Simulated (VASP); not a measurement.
# Si3Ru4 (Im-3m) in VASP: further runs

The runs below take Si3Ru4 through single point, with PBE.

All numbers are computed with VASP 6.6.1; they aren't measurements. Logs are shortened: lines on timing, memory, paths and dates and some standing lists are left out, and cuts for length are marked.

## (1) The cell of the first run

The structure is cubic, space group Im-3m (No. 229). The conventional cell has a = 5.772 Å, b = 5.772 Å, c = 5.772 Å, α = 90.00°, β = 90.00°, γ = 90.00°. Si (site symmetry 4/mmm) has 8 Ru at 2.50 Å and 4 Si at 2.89 Å within 3.3 Å. Ru (site symmetry -3m) has 6 Si at 2.50 Å and 6 Ru at 2.89 Å within 3.3 Å.

## (2) Single point, PBE

Input file INCAR:

```
PREC     = Accurate       # precision mode
ENCUT    = 500            # plane-wave cutoff, eV
EDIFF    = 1E-6           # SCF threshold, eV
ISMEAR   = 0              # smearing method
SIGMA    = 0.2            # smearing width, eV
LREAL    = False          # projectors in reciprocal space
LASPH    = True           # aspherical terms in the spheres
NELM     = 120            # most SCF steps
ALGO     = Normal         # electronic algorithm
ISIF     = 2              # what is computed and relaxed
LWAVE    = False          # write WAVECAR
LCHARG   = True           # write CHGCAR
GGA      = PE             # functional
LELF     = True           # ELF
LVHAR    = True         
NBANDS   = 43             # bands
GGA_COMPAT= False
```

Input file KPOINTS:

```
regular mesh
0
Gamma
  4 4 4
```

Input file POSCAR:

```
Si3Ru4
1.0
   -2.8861257112      2.8861257112      2.8861257112
    2.8861257112     -2.8861257112      2.8861257112
    2.8861257112      2.8861257112     -2.8861257112
Si Ru
3 4
Direct
    0.0000000000      0.5000000000      0.5000000000
    0.5000000000      0.0000000000      0.5000000000
    0.5000000000      0.5000000000      0.0000000000
    0.5000000000      0.5000000000      0.5000000000
    0.0000000000      0.0000000000      0.5000000000
    0.0000000000      0.5000000000      0.0000000000
    0.5000000000      0.0000000000      0.0000000000
```

Potentials or basis: VASP PAW PBE potentials, release 64 (Si, Ru_pv).

On the command line:

```
$ cat potpaw_PBE.64/Si/POTCAR potpaw_PBE.64/Ru_pv/POTCAR > POTCAR
$ mpirun -np 1 vasp_std > vasp.out
```

OUTCAR:

```text
PREC = Accurate
   ENCUT = 500
   EDIFF = 1E-6
   ISMEAR = 0
   LREAL = False
   LASPH = True
   NELM = 120
   ISIF = 2
   GGA = PE

 ion  position               nearest neighbor table
   1  0.000  0.500  0.500-   4 2.50   5 2.50   6 2.50   7 2.50   6 2.50   5 2.50   4 2.50   7 2.50
                             2 2.89   3 2.89   2 2.89   3 2.89
   2  0.500  0.000  0.500-   4 2.50   5 2.50   6 2.50   7 2.50   7 2.50   4 2.50   5 2.50   6 2.50
                             3 2.89   1 2.89   1 2.89   3 2.89
   3  0.500  0.500  0.000-   4 2.50   5 2.50   6 2.50   7 2.50   4 2.50   7 2.50   6 2.50   5 2.50
                             2 2.89   1 2.89   1 2.89   2 2.89
   4  0.500  0.500  0.500-   1 2.50   2 2.50   3 2.50   3 2.50   2 2.50   1 2.50   5 2.89   6 2.89
                             7 2.89   7 2.89   6 2.89   5 2.89
   5  0.000  0.000  0.500-   1 2.50   2 2.50   3 2.50   1 2.50   2 2.50   3 2.50   4 2.89   6 2.89
                             6 2.89   7 2.89   4 2.89   7 2.89
   6  0.000  0.500  0.000-   1 2.50   2 2.50   3 2.50   1 2.50   3 2.50   2 2.50   4 2.89   5 2.89
                             5 2.89   4 2.89   7 2.89   7 2.89
   7  0.500  0.000  0.000-   1 2.50   2 2.50   3 2.50   2 2.50   3 2.50   1 2.50   4 2.89   5 2.89
                             4 2.89   5 2.89   6 2.89   6 2.89

  LATTYP: Found a body centered cubic cell.
 ALAT       =     5.7722514224

  Lattice vectors:

 A1 = (  -2.8861257112,   2.8861257112,   2.8861257112)
 A2 = (   2.8861257112,  -2.8861257112,   2.8861257112)
 A3 = (   2.8861257112,   2.8861257112,  -2.8861257112)

Analysis of symmetry for initial positions (statically):
=====================================================================
 Subroutine PRICEL returns:
 Original cell was already a primitive cell.

 Routine SETGRP: Setting up the symmetry group for a
 body centered cubic supercell.

 Subroutine GETGRP returns: Found 48 space group operations
 (whereof 48 operations were pure point group operations)
 out of a pool of 48 trial point group operations.

The static configuration has the point symmetry O_h .

Analysis of symmetry for dynamics (positions and initial velocities):
=====================================================================
 Subroutine PRICEL returns:
 Original cell was already a primitive cell.

 Routine SETGRP: Setting up the symmetry group for a
 body centered cubic supercell.

 Subroutine GETGRP returns: Found 48 space group operations
 (whereof 48 operations were pure point group operations)
 out of a pool of 48 trial point group operations.

The dynamic configuration has the point symmetry O_h .

 Subroutine INISYM returns: Found 48 space group operations
 (whereof 48 operations are pure point group operations),
 and found     1 'primitive' translations

----------------------------------------------------------------------------------------

                                     Primitive cell

  volume of cell :      96.1625

  direct lattice vectors                    reciprocal lattice vectors
    -2.886125711  2.886125711  2.886125711     0.000000000  0.173242627  0.173242627
     2.886125711 -2.886125711  2.886125711     0.173242627  0.000000000  0.173242627
     2.886125711  2.886125711 -2.886125711     0.173242627  0.173242627  0.000000000

  length of vectors
     4.998916369  4.998916369  4.998916369     0.245002073  0.245002073  0.245002073

  position of ions in fractional coordinates (direct lattice)
     0.000000000  0.500000000  0.500000000
     0.500000000  0.000000000  0.500000000
     0.500000000  0.500000000  0.000000000
     0.500000000  0.500000000  0.500000000
     0.000000000  0.000000000  0.500000000
     0.000000000  0.500000000  0.000000000
     0.500000000  0.000000000  0.000000000

  ion indices of the primitive-cell ions
   primitive index   ion index
                 1           1
                 2           2
                 3           3
                 4           4
                 5           5
                 6           6
                 7           7

----------------------------------------------------------------------------------------

 KPOINTS: regular mesh

Automatic generation of k-mesh.
 Grid dimensions read from file:
 generate k-points for:    4    4    4

 Generating k-lattice:

  Cartesian coordinates                     Fractional coordinates (reciprocal lattice)
     0.000000000  0.043310657  0.043310657     0.250000000  0.000000000  0.000000000
     0.043310657  0.000000000  0.043310657     0.000000000  0.250000000  0.000000000
     0.043310657  0.043310657  0.000000000     0.000000000  0.000000000  0.250000000

  Length of vectors
     0.061250518  0.061250518  0.061250518

  Shift w.r.t. Gamma in fractional coordinates (k-lattice)
     0.000000000  0.000000000  0.000000000

 Subroutine IBZKPT returns following result:
 ===========================================

 Found      8 irreducible k-points:

 Following reciprocal coordinates:
            Coordinates               Weight
  0.000000  0.000000  0.000000      1.000000
  0.250000  0.000000  0.000000     12.000000
  0.500000  0.000000  0.000000      6.000000
  0.250000  0.250000  0.000000     24.000000
  0.250000  0.250000  0.250000      2.000000
 -0.250000  0.250000  0.250000      6.000000
  0.500000  0.500000  0.250000     12.000000
  0.500000  0.500000  0.500000      1.000000
   k-points           NKPTS =      8   k-points in BZ     NKDIM =      8   number of bands    NBANDS=     43
   number of dos      NEDOS =    301   number of ions     NIONS =      7
   total plane-waves  NPLWV =  46656
   dimension x,y,z NGX =    36 NGY =   36 NGZ =   36
   dimension x,y,z NGXF=    72 NGYF=   72 NGZF=   72
   ions per type =               3   4
   NGX,Y,Z   is equivalent  to a cutoff of  11.97, 11.97, 11.97 a.u.
   NGXF,Y,Z  is equivalent  to a cutoff of  23.94, 23.94, 23.94 a.u.
 SYSTEM =  unknown system
   PREC   = accura    normal or accurate (medium, high low for compatibility)
   ISTART =      0    job   : 0-new  1-cont  2-samecut
   ICHARG =      2    charge: 1-file 2-atom 10-const
   ISPIN  =      1    spin polarized calculation?
   LNONCOLLINEAR =      F non collinear calculations
   LSORBIT =      F    spin-orbit coupling
   LASPH  =      T    aspherical Exc in radial PAW
   ENCUT  =  500.0 eV  36.75 Ry    6.06 a.u.   9.11  9.11  9.11*2*pi/ulx,y,z
   NELM   =    120;   NELMIN=  2; NELMDL= -5     # of ELM steps
   EDIFF  = 0.1E-05   stopping-criterion for ELM
   LREAL  =      F    real-space projection
   EDIFFG = 0.1E-04   stopping-criterion for IOM
   NSW    =      0    number of steps for IOM
   IBRION =     -1    ionic relax: 0-MD 1-quasi-New 2-CG
   NFREE  =      0    steps in history (QN), initial steepest desc. (CG)
   ISIF   =      2    stress and relaxation
   ISYM   =      2    0-nonsym 1-usesym 2-fastsym
   POTIM  = 0.5000    time-step for ionic-motion
   TEBEG  =    0.0;   TEEND  =   0.0 temperature during run
   PSTRESS=    0.0 pullay stress
   NELECT =      68.0000    total number of electrons
   NUPDOWN=      -1.0000    fix difference up-down
   EMIN   =  10.00;   EMAX   =-10.00  energy-range for DOS
   EFERMI =   0.00;   METHOD = LEGACY
   ISMEAR =     0;   SIGMA  =   0.20  broadening in eV -4-tet -1-fermi 0-gaus
   EFERMI_NEDOS =   21; number of points for ismear=-14 and -15
   IALGO  =     38    algorithm
   IMIX   =      4    mixing-type and parameters
     AMIX     =   0.40;   BMIX     =  1.00
     AMIX_MAG =   1.60;   BMIX_MAG =  1.00
  volume/ion in A,a.u.               =      13.74        92.71
  Fermi-wavevector in a.u.,A,eV,Ry     =   1.458509  2.756183 28.942988  2.127250
  Thomas-Fermi vector in A             =   2.575185
   LORBIT       =      0    0 simple, 1 ext, 2 COOP (PROOUT), +10 PAW based schemes
   GGA     = PE    functional components
   LHFCALC =     F    Hartree Fock is set to
   AEXX    =    0.0000 exact exchange contribution
   IVDW    =     0    specifies the selected vdW correction
   LEPSILON=     F    determine dielectric tensor
   LRPA    =     F    only Hartree local field effects (RPA)
 non-spin polarized calculation
 Gauss-broadening in eV      SIGMA  =   0.20
  energy-cutoff  :      500.00
  volume of cell :       96.16
 maximum number of plane-waves:      2491
   NGX = 19   NGY = 19   NGZ = 19

 number of electron      68.0000017 magnetization

 Free energy of the ion-electron system (eV)
  ---------------------------------------------------
  ext. energy  EPLUGINS =         0.00000000
  ---------------------------------------------------
  free energy    TOTEN  =       -55.77543970 eV

  energy without entropy =      -55.65509424  energy(sigma->0) =      -55.71526697

 E-fermi :  11.1063     XC(G=0): -12.7620

 val. band max:       11.0689803508   @ k =   0.2500   0.0000   0.0000
 cond. band min:      11.2024860516   @ k =   0.5000   0.5000   0.2500
 fundamental gap:      0.1335057008
 Fermi energy:        11.1062865444

 k-point     1 :       0.0000    0.0000    0.0000
  band No.  band energies     occupation
      1     -31.3220      2.00000
      2     -31.3220      2.00000
      3     -31.3220      2.00000
      4     -31.2413      2.00000
      5     -31.2413      2.00000
      6     -31.2413      2.00000
[... 35 lines left out ...]
     42      15.9801      0.00000
     43      15.9801      0.00000

 k-point     2 :       0.2500    0.0000    0.0000
  band No.  band energies     occupation
      1     -31.3086      2.00000
      2     -31.3073      2.00000
      3     -31.2742      2.00000
      4     -31.2277      2.00000
      5     -31.2246      2.00000
      6     -31.1988      2.00000
[... 35 lines left out ...]
     42      15.9459      0.00000
     43      16.9372      0.00000

 k-point     3 :       0.5000    0.0000    0.0000
  band No.  band energies     occupation
      1     -31.2976      2.00000
      2     -31.2968      2.00000
      3     -31.1980      2.00000
      4     -31.1890      2.00000
      5     -31.1626      2.00000
      6     -31.1564      2.00000
[... 35 lines left out ...]
     42      15.6770      0.00000
     43      18.7061      0.00000

 k-point     4 :       0.2500    0.2500    0.0000
  band No.  band energies     occupation
      1     -31.2943      2.00000
      2     -31.2461      2.00000
      3     -31.2441      2.00000
      4     -31.2410      2.00000
      5     -31.1423      2.00000
      6     -31.1414      2.00000
[... 35 lines left out ...]
     42      16.5514      0.00000
     43      16.8068      0.00000

 k-point     5 :       0.2500    0.2500    0.2500
  band No.  band energies     occupation
      1     -31.1829      2.00000
      2     -31.1829      2.00000
      3     -31.1829      2.00000
      4     -31.1729      2.00000
      5     -31.1729      2.00000
      6     -31.1729      2.00000
[... 35 lines left out ...]
     42      15.4874      0.00000
     43      15.8405      0.00000

 k-point     6 :      -0.2500    0.2500    0.2500
  band No.  band energies     occupation
      1     -31.3434      2.00000
      2     -31.2823      2.00000
      3     -31.2738      2.00000
      4     -31.2738      2.00000
      5     -31.1361      2.00000
      6     -31.1361      2.00000
[... 35 lines left out ...]
     42      16.8898      0.00000
     43      17.0585      0.00000

 k-point     7 :       0.5000    0.5000    0.2500
  band No.  band energies     occupation
      1     -31.3414      2.00000
      2     -31.3142      2.00000
      3     -31.2627      2.00000
      4     -31.2189      2.00000
      5     -31.2161      2.00000
      6     -31.1725      2.00000
[... 35 lines left out ...]
     42      17.4137      0.00000
     43      17.5719      0.00000

 k-point     8 :       0.5000    0.5000    0.5000
  band No.  band energies     occupation
      1     -31.3648      2.00000
      2     -31.3648      2.00000
      3     -31.2499      2.00000
      4     -31.2499      2.00000
      5     -31.2499      2.00000
      6     -31.2080      2.00000
[... 35 lines left out ...]
     42      15.5981      0.00000
     43      17.1977      0.00000

------------------------ aborting loop because EDIFF is reached ----------------------------------------

  FORCE on cell =-STRESS in cart. coord.  units (eV):
  Direction    XX          YY          ZZ          XY          YZ          ZX
  --------------------------------------------------------------------------------------
  -------------------------------------------------------------------------------------
  Total       -0.0736299     -0.0736299     -0.0736299      0.0000000      0.0000000      0.0000000
  in kB       -1.2267585     -1.2267585     -1.2267585      0.0000000      0.0000000      0.0000000
  external PRESSURE =      -1.2267585 kB  Pullay stress =       0.0000000 kB

 VOLUME and BASIS-vectors are now :
 -----------------------------------------------------------------------------
  energy-cutoff  :      500.00
  volume of cell :       96.16
      direct lattice vectors                 reciprocal lattice vectors
    -2.886125711  2.886125711  2.886125711     0.000000000  0.173242627  0.173242627
     2.886125711 -2.886125711  2.886125711     0.173242627  0.000000000  0.173242627
     2.886125711  2.886125711 -2.886125711     0.173242627  0.173242627  0.000000000

 POSITION                                       TOTAL-FORCE (eV/Angst)
 -----------------------------------------------------------------------------------
      2.88613      0.00000      0.00000         0.000000      0.000000     -0.000000
      0.00000      2.88613      0.00000         0.000000     -0.000000      0.000000
      0.00000      0.00000      2.88613        -0.000000      0.000000     -0.000000
      1.44306      1.44306      1.44306         0.000000     -0.000000      0.000000
      1.44306      1.44306     -1.44306        -0.000000     -0.000000      0.000000
      1.44306     -1.44306      1.44306        -0.000000     -0.000000     -0.000000
     -1.44306      1.44306      1.44306         0.000000      0.000000      0.000000
 -----------------------------------------------------------------------------------
    total drift:                               -0.000000     -0.000000      0.000000

  FREE ENERGIE OF THE ION-ELECTRON SYSTEM (eV)
  ---------------------------------------------------
  free  energy   TOTEN  =       -55.7754397002 eV

  energy  without entropy=      -55.6550942405  energy(sigma->0) =      -55.71526697
```

Run time: 29 s. Hardware: 1 thread of Intel Xeon Platinum 8259CL at 2.50GHz (Skylake/Cascade Lake), shared host; peak memory 0.2 GiB.

What came out:

```
Free energy            : -55.7754 eV
Pressure               : -0.1 GPa
Band gap on the k mesh : zero (band 34 reaches 12.82 eV, above the bottom of band 35 at 10.64 eV)
```

Caveat: the k points lie up to 0.38 Å⁻¹ apart.

## (3) Single point, PBE

Input file INCAR:

```
SYSTEM = Si3Ru4
  PREC = Accurate
  ENCUT = 500
  EDIFF = 1E-6
  ISMEAR = 0
  SIGMA = 0.1
  LREAL = .False.
  LASPH = .True.
  NELM = 120
  ALGO = Normal
  ISIF = 2
  LWAVE = .False.
  LCHARG = .False.
  GGA = PE
  NBANDS = 43
  GGA_COMPAT = .False.
```

Input file KPOINTS:

```
Automatic mesh
0
Gamma
  4 4 4
  0 0 0
```

POSCAR is that of step 2.

Potentials or basis: VASP PAW PBE potentials, release 64 (Si, Ru_pv).

On the command line:

```
$ cat potpaw_PBE.64/Si/POTCAR potpaw_PBE.64/Ru_pv/POTCAR > POTCAR
$ mpirun -np 1 vasp_std > vasp.out
```

Wall time 25 s (1 thread of Intel Xeon Platinum 8259CL at 2.50GHz (Skylake/Cascade Lake), shared host); peak memory 0.2 GiB.

It converged, with:

| Property | Result |
| --- | --- |
| Free energy | -55.7337 eV |
| Pressure | -0.3 GPa |
| Band gap on the k mesh | zero (band 34 reaches 12.81 eV, above the bottom of band 35 at 10.62 eV) |

Levels at points of the mesh, in eV from the Fermi level:
```tsv
k point	band 29	band 30	band 31	band 32	band 33	band 34	band 35	band 36	band 37	band 38
(0.00, 0.00, 0.00)	-1.11	-1.11	-0.95	-0.95	-0.95	0.21	0.21	0.21	1.62	1.62
(0.50, 0.00, 0.00)	-1.37	-1.22	-1.12	-0.91	-0.39	-0.05	0.28	0.39	2.34	2.47
(0.50, 0.50, 0.50)	-1.22	-1.22	0.26	0.26	0.70	1.73	1.73	2.46	2.46	2.46
```

Caveat: the k points lie up to 0.38 Å⁻¹ apart.
